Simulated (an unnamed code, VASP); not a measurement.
# One calculation of SiGe, two programs

Contents of INCAR:

```
SYSTEM = SiGe
PREC = Accurate
ENCUT = 410
EDIFF = 1E-6
ISMEAR = 0
SIGMA = 0.1
LREAL = .FALSE.
LASPH = .TRUE.
NELM = 120
ALGO = Normal
ISIF = 2
LWAVE = .FALSE.
LCHARG = .FALSE.
LDIPOL = .TRUE.
IDIPOL = 3
DIPOL = 0.5 0.5 0.374
GGA = PE
IVDW = 12
NBANDS = 26
GGA_COMPAT = .FALSE.
NELMDL = -8
```

File KPOINTS:

```
Automatic mesh
0
G
  9 9 1
  0 0 0
```

Contents of POSCAR:

```
SiGe
1.0
    3.9206517267      0.0000000000      0.0000000000
   -1.9603258633      3.3953839947      0.0000000000
    0.0000000000      0.0000000000     18.6760188438
Si Ge
2 2
Direct
    0.3333333333      0.6666666667      0.2724354406
    0.0000000000      1.3333333333      0.5073896596
    0.6666666667      0.3333333333      0.2409507100
    0.3333333333      1.0000000000      0.4759049290
```

Input for the unnamed code:

```yaml
crystal:
  lattice:
    - [3.9206517267, 0.0, 0.0]
    - [-1.9603258633, 3.3953839947, 0.0]
    - [0.0, 0.0, 18.6760188438]
  atoms:
    - { symbol: Si, position: [0.3333333333, 0.6666666667, 0.2724354406] }
    - { symbol: Ge, position: [0.6666666667, 0.3333333333, 0.24095071] }
    - { symbol: Si, position: [0.0, 1.3333333333, 0.5073896596] }
    - { symbol: Ge, position: [0.3333333333, 1.0, 0.475904929] }
basis:
  ecutwfc: 420
kpoints:
  mp_grid: { grid: [9, 9, 1] }
hamiltonian:
  xc: pbe
  pseudopotentials: { kind: paw, paw: { folder: soft_1 } }
  dispersion: d3bj
scf:
  occupations: { method: gaussian, width: 0.1 }
output:
  forces: true
  eigenvalues: true
efield:
  axis: 3
  dipole_correction: true
  ramp_width: 0.04
```

Alike in both runs: task single point; functional PBE; dispersion D3(BJ); k mesh 9 × 9 × 1; occupations gaussian, width 0.1 eV; no spin polarisation.

|  | VASP | unnamed code |
| --- | --- | --- |
| version | VASP 6.6.1 | unnamed code |
| potentials or method | VASP PAW PBE potentials, release 64 (Si, Ge_d), cutoff 410 eV | scalar-relativistic, plane waves, PAW |
| valence electrons in the cell | 36 | 36 |

VASP gave:

- gap on the k mesh at the Fermi level (eV): 0.36
- least direct gap on the mesh (eV): 0.36
- rms of the force components (eV/Å): 0.076

What did the unnamed code give for the same quantities?

gap on the k mesh at the Fermi level (eV): 0.36; least direct gap on the mesh (eV): 0.36; rms of the force components (eV/Å): 0.078.

Cost of the runs:

|  | unnamed code | VASP |
| --- | --- | --- |
| wall time | 24 s | not given |
| run on | 1 thread | 1 core |
| processor | Arm Neoverse V2 | Intel Xeon 6975P-C (Granite Rapids) |
| launch command | `dft run input.yaml --threads 1 --pin off --max-ram 3072MiB --backend cpu --events-out ev --progress --plain --runs-dir out` | `mpirun -np 1 vasp_std > vasp.out` |

Each run was timed once on a shared host, so it is rough. A time includes anything else that the run computed. The unnamed code was a development build.
